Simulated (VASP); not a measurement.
Input of a VASP 6.6.1 run:

File POSCAR:

```
PtCl4
1.0
   -4.0988470000      4.0988470000      3.6604360000
    4.0988470000     -4.0988470000      3.6604360000
    4.0988470000      4.0988470000     -3.6604360000
Cl Pt
8 2
Direct
    0.3520000000      0.7950000000      0.5570000000
    0.7950000000      0.7380000000      0.4430000000
    0.7380000000      0.7950000000      0.9430000000
    0.7950000000      0.3520000000      0.0570000000
    0.6480000000      0.2050000000      0.4430000000
    0.2050000000      0.6480000000      0.9430000000
    0.2620000000      0.2050000000      0.0570000000
    0.2050000000      0.2620000000      0.5570000000
    0.1250000000      0.8750000000      0.2500000000
    0.8750000000      0.1250000000      0.7500000000
```

The input INCAR.step1:

```
SYSTEM = PtCl4
  PREC = Accurate
  ENCUT = 520
  ISMEAR = 1
  SIGMA = 0.0626
  LREAL = .False.
  LASPH = .True.
  NELM = 100
  NBANDS = 49
  GGA = PE
  ALGO = Normal
  EDIFF = 1E-4
  LWAVE = .True.
  LCHARG = .False.
```

Contents of INCAR.step2:

```
SYSTEM = PtCl4
  PREC = Accurate
  ENCUT = 520
  EDIFF = 1E-6
  ISMEAR = 1
  SIGMA = 0.0626
  LREAL = .False.
  LASPH = .True.
  NELM = 100
  ALGO = Normal
  ISIF = 2
  LWAVE = .False.
  LCHARG = .False.
  METAGGA = R2SCAN
  LMIXTAU = .True.
  NBANDS = 49
  ISTART = 1
```

The input KPOINTS:

```
Automatic mesh
0
Gamma
  5 5 5
  0 0 0
```

Potentials or basis: VASP PAW PBE potentials, release 64 (Cl, Pt).

Run with:

```sh
$ cat potpaw_PBE.64/Cl/POTCAR potpaw_PBE.64/Pt/POTCAR > POTCAR
$ cp INCAR.step1 INCAR
$ mpirun -np 1 vasp_std > vasp.out
$ cp INCAR.step2 INCAR
$ mpirun -np 1 vasp_std > vasp.out
```

Task: What does it give for the pressure?

Result: -8.7 GPa.

Task: What does it give for the largest force?

Result: 1.443 eV/Å.

Task: What does it give for the band gap on the k mesh?

Result: Zero (bands 38 and 39 overlap by 0.07 eV).

Forces in eV/Å, atoms in the order of the input:
```
Cl   0.000 -1.302  0.622
Cl   1.302  0.000  0.622
Cl   0.000  1.302  0.622
Cl  -1.302  0.000  0.622
Cl   0.000  1.302 -0.622
Cl   1.302  0.000 -0.622
Cl   0.000 -1.302 -0.622
Cl  -1.302  0.000 -0.622
Pt   0.000  0.000  0.000
Pt   0.000  0.000  0.000
```

Caveat: the stress differs along the axes, from -12 to -2 GPa; the PAW data sets were made with another functional, which shifts forces and pressure a little; spin-orbit coupling is left out, which moves the levels of the heavy elements.

Time and hardware: the r2SCAN single point behind this (10 atoms in its input) took 26 min on one MPI rank of Intel Xeon Platinum 8375C (Ice Lake). The host was shared, so the time is rough.
